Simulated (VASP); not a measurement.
The system is CdS.

```
Cd S
1.0
     0.00000    2.93921    2.93921
     2.93921    0.00000    2.93921
     2.93921    2.93921    0.00000
Cd S
1 1
Direct
  0.00000 0.00000 0.00000
  0.25000 0.25000 0.25000
```

Base run:

```yaml
Program: VASP 6.6.1
Functional: PBE
Potentials_or_basis: VASP PAW PBE potentials, release 64 (Cd, S)
Cutoff: 500 eV
k_mesh: 8 × 8 × 8
Occupations: gaussian, width 0.01 eV
Spin: no spin polarisation
```

Its results: band gap on the k mesh 1.10 eV; pressure 1.7 GPa.

Q: The run is repeated on the same cell with these changes: functional from PBE to r2SCAN; cutoff from 500 eV to 550 eV; k mesh from 8 × 8 × 8 to 6 × 6 × 6. What comes out?

A: Band gap on the k mesh 1.54 eV; pressure 0.3 GPa.

Several settings changed at once.

Caveats: the structure was generated, so it needn't be the stable form of CdS; the PAW data sets were made with another functional, which shifts forces and pressure a little (at least some runs).

Wall-clock times with 2 atoms in the input: PBE single point, 18 s; r2SCAN single point, 46 s. They ran on one MPI rank of Intel Xeon 8481C. The times give a sense of scale, and aren't a controlled comparison. The hosts were shared with other jobs, which can slow a run.
